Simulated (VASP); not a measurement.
Set up this calculation in VASP 6.6.1, as the native input.

* Task: single point
* Functional: PBE
* Potentials or basis: VASP PAW PBE potentials, release 64 (Si, Ge_d)
* Cutoff: 500 eV
* k mesh: 7 × 7 × 3
* Occupations: gaussian, width 0.2 eV
* Spin: no spin polarisation
* Dipole correction: no
* Further INCAR settings: ALGO = Normal; EDIFF = 1e-06; NBANDS = 21

The structure of Si3Ge lies in POSCAR:

```
Si3Ge
1.0
    2.5362466990     -2.5488497781      0.0000000000
    2.5362466990      2.5488497781      0.0000000000
    0.0000000000      0.0000000000      5.0918625465
Si Ge
3 1
Direct
    0.0000000000      0.5000000000      0.0000000000
    0.5000000000      0.0000000000      0.0000000000
    0.5000000000      0.5000000000      0.5000000000
    0.0000000000      0.0000000000      0.5000000000
```

The cell was generated, and may not be a known phase.

One way to write it, as run:

INCAR

```
PREC = Accurate ; ENCUT = 500
EDIFF = 1E-6 ; ISMEAR = 0
SIGMA = 0.2 ; LREAL = F
LASPH = T ; NELM = 120
ALGO = Normal ; ISIF = 2
LWAVE = F ; LCHARG = F
GGA = PE ; NBANDS = 21
GGA_COMPAT = F
```

KPOINTS

```
Automatic mesh
0
Gamma
  7 7 3
```

Potentials or basis: VASP PAW PBE potentials, release 64 (Si, Ge_d).

Command:

```console
$ cat potpaw_PBE.64/Si/POTCAR potpaw_PBE.64/Ge_d/POTCAR > POTCAR
$ mpirun -np 1 vasp_std > vasp.out
```

Results of the run:

```yaml
Pressure: 0.0 GPa
Band_gap_on_the_k_mesh: zero (bands 13 and 14 overlap by 3.50 eV)
```

Caveat: the k points lie up to 0.41 Å⁻¹ apart, too coarse for converged energies and pressures of a metal.

Run time: 26 s on 1 thread of Intel Xeon 8481C (shared host), peak memory 0.2 GiB.
